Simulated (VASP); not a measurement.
Runs of VASP 6.6.1 on Hg. The structure is that of space group Im-3m (No. 229), or close to it. The cells are those of the table. 

| level | potentials or basis | cell | k mesh | cutoff (eV) | gap on the mesh (eV) | pressure (GPa) |
| --- | --- | --- | --- | --- | --- | --- |
| r2SCAN | VASP PAW PBE potentials, release 64 (Hg) | a = 2.995 Å, angles 109.5°, 1 atom | 15 × 15 × 15 | 550 | none | 14.3 |
| LDA | VASP PAW LDA potentials, release 64 (Hg) | a = 2.810 Å, angles 109.5°, 1 atom | 15 × 15 × 15, shifted | 500 | none | (a) |
| LDA | VASP PAW LDA potentials, release 64 (Hg) | a = 2.810 Å, angles 109.5°, 1 atom | 15 × 15 × 15 | 500 | none | 37.5 |
| LDA | VASP PAW LDA potentials, release 64 (Hg) | a = 2.708 Å, angles 109.5°, 1 atom | 15 × 15 × 15 | 500 | none | 73.7 |

Alike in all rows: task single point; no spin polarisation; smearing fermi-dirac 0.1 eV.

Problem. Estimate the missing entries.

Solution. (a) 37.3.

Caveats: the cell stands under pressure; spin-orbit coupling is left out, which moves the levels of the heavy elements; the PAW data sets were made with another functional, which shifts forces and pressure a little (at least some runs).

A k mesh can miss the band edges, and the runs leave out spin-orbit coupling on Hg.

A gap of «none» marks levels without a gap at the run's occupations.

Wall time of the runs: LDA single point (3 runs), 8.7 to 23 s each; r2SCAN single point, 96 s. They ran on one MPI rank of Intel Xeon 8481C. Launch command: `mpirun -np 1 vasp_std > vasp.out`. The times give a sense of scale, and aren't a controlled comparison. The hosts were shared with other jobs.
